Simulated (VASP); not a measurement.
Here is a VASP 6.6.1 calculation.

The input POSCAR:

```
ZnSe
1.0
    0.0000000000      2.8324253885      2.8324253885
    2.8324253885      0.0000000000      2.8324253885
    2.8324253885      2.8324253885      0.0000000000
Zn Se
1 1
Direct
    0.0000000000      0.0000000000      0.0000000000
    0.7500000000      0.7500000000      0.7500000000
```

INCAR.step1

```
SYSTEM = ZnSe
ALGO = Normal
EDIFF = 1E-5
ENCUT = 520
GGA = PE
ISIF = 2
ISMEAR = 0
LASPH = .True.
LCHARG = .False.
LREAL = .False.
LWAVE = .True.
NBANDS = 16
NELM = 60
PREC = Accurate
SIGMA = 0.01
```

Contents of INCAR.step2:

```
SYSTEM = ZnSe
AEXX = 0.25
ALGO = Normal
EDIFF = 1E-6
ENCUT = 520
GGA = PE
ISIF = 2
ISMEAR = 0
ISTART = 1
LASPH = .True.
LCHARG = .False.
LHFCALC = .True.
LREAL = .False.
LWAVE = .False.
NBANDS = 16
NELM = 60
PREC = Accurate
PRECFOCK = Normal
SIGMA = 0.01
```

File KPOINTS:

```
k-points
0
Gamma
  6 6 6
  0 0 0
```

Potentials or basis: VASP PAW PBE potentials, release 64 (Zn, Se).

The run is started by

```console
$ cat potpaw_PBE.64/Zn/POTCAR potpaw_PBE.64/Se/POTCAR > POTCAR
$ cp INCAR.step1 INCAR
$ mpirun -np 1 vasp_std > vasp.out
$ cp INCAR.step2 INCAR
$ mpirun -np 1 vasp_std > vasp.out
```

**Question.** What does it give for the band gap on the k mesh?

**Answer.** 3.06 eV.

**Question.** Predict the pressure.

**Answer.** 1.0 GPa.

Caveat: the PAW data sets were made with another functional, which shifts forces and pressure a little.

The PBE0 single point behind this (2 atoms in its input) took 40 min on one MPI rank of Intel Xeon Platinum 8488C (Sapphire Rapids). The host was shared with other jobs.
